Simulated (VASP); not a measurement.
Write the native input for VASP 6.6.1 that does the following.

```yaml
Task: single point
Functional: r2SCAN
Potentials_or_basis: VASP PAW PBE potentials, release 64 (Ni)
Cutoff: 660 eV
k_mesh: 15 × 15 × 15
Occupations: fermi-dirac, width 0.1 eV
Spin: no spin polarisation
Dipole_correction: no
Further_INCAR_settings: ALGO = Normal; EDIFF = 1e-06; NBANDS = 11
```

Ni:

```xyz
1
Lattice="0.0000 1.7331 1.7331 1.7331 0.0000 1.7331 1.7331 1.7331 0.0000" Properties=species:S:1:pos:R:3 pbc="T T T"
Ni    0.0000    0.0000    0.0000
```

The input as run:

POSCAR

```
Ni
1.0
    0.0000000000      1.7330608651      1.7330608651
    1.7330608651      0.0000000000      1.7330608651
    1.7330608651      1.7330608651      0.0000000000
Ni
1
Direct
    0.0000000000      0.0000000000      0.0000000000
```

INCAR.step1

```
SYSTEM = Ni
  PREC = Accurate
  ENCUT = 660
  ISMEAR = -1
  SIGMA = 0.1
  LREAL = .False.
  LASPH = .True.
  NELM = 120
  NBANDS = 11
  GGA = PE
  ALGO = Normal
  EDIFF = 1E-5
  LWAVE = .True.
  LCHARG = .False.
  GGA_COMPAT = .False.
```

INCAR.step2

```
SYSTEM = Ni
  PREC = Accurate
  ENCUT = 660
  EDIFF = 1E-6
  ISMEAR = -1
  SIGMA = 0.1
  LREAL = .False.
  LASPH = .True.
  NELM = 120
  ALGO = Normal
  ISIF = 2
  LWAVE = .False.
  LCHARG = .True.
  METAGGA = R2SCAN
  LMIXTAU = .True.
  LELF = .True.
  LVHAR = .True.
  NBANDS = 11
  ISTART = 1
  GGA_COMPAT = .False.
```

KPOINTS

```
regular mesh
0
Gamma
  15 15 15
  0 0 0
```

Potentials or basis: VASP PAW PBE potentials, release 64 (Ni).

Command:

```sh
$ cat potpaw_PBE.64/Ni/POTCAR > POTCAR
$ cp INCAR.step1 INCAR
$ mpirun -np 1 vasp_std > vasp.out
$ cp INCAR.step2 INCAR
$ mpirun -np 1 vasp_std > vasp.out
```

It gave:

```
Pressure               : 0.5 GPa
Band gap on the k mesh : zero (bands 5 and 6 overlap by 1.11 eV)
```

Caveat: the PAW data sets were made with another functional, which shifts forces and pressure a little; the run has no spin polarisation.

It took 55 s on 1 thread of Intel Xeon 8481C, with other jobs on the host, peak memory 0.16 GiB.
